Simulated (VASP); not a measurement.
Write the native input for VASP 6.6.1 that does the following.

```
Task                   : single point
Functional             : PBE
Potentials or basis    : VASP PAW PBE potentials, release 64 (C)
Cutoff                 : 520 eV
k mesh                 : 15 × 15 × 1
Occupations            : gaussian, width 0.05 eV
Spin                   : no spin polarisation
Dipole correction      : yes
Further INCAR settings : ALGO = Normal; EDIFF = 1e-06; NBANDS = 16; NELMDL = -8
```

The structure of C lies in POSCAR:

```
C
1.0
    2.4653741340      0.0000000000      0.0000000000
   -1.2326870670      2.1350766300      0.0000000000
    0.0000000000      0.0000000000     19.3957949060
C
4
Direct
    0.0000000000      0.0000000000      0.4124892349
    0.6666666667      0.3333333333      0.4124605379
    0.0000000000      0.0000000000      0.5875107789
    0.3333333333      0.6666666667      0.5875394621
```

One way to write it, as run:

INCAR

```
SYSTEM = C
PREC = Accurate
ENCUT = 520
EDIFF = 1E-6
ISMEAR = 0
SIGMA = 0.05
LREAL = .False.
LASPH = .True.
NELM = 120
ALGO = Normal
ISIF = 2
LWAVE = .False.
LCHARG = .True.
LDIPOL = .True.
IDIPOL = 3
DIPOL = 0.5 0.5 0.500
GGA = PE
LELF = .True.
LVHAR = .True.
LVACPOTAV = .True.
NBANDS = 16
GGA_COMPAT = .False.
NELMDL = -8
```

KPOINTS

```
Automatic mesh
0
Gamma
  15 15 1
  0 0 0
```

Potentials or basis: VASP PAW PBE potentials, release 64 (C).

Command:

```sh
$ cat potpaw_PBE.64/C/POTCAR > POTCAR
$ mpirun -np 1 vasp_std > vasp.out
```

It gave:

* Largest force: 0.049 eV/Å
* Band gap on the k mesh: zero (filled and empty bands touch)

It took 110 s on 1 thread of Intel(R) Xeon(R) Processor (Emerald Rapids), with other jobs on the host, peak memory 0.2 GiB.
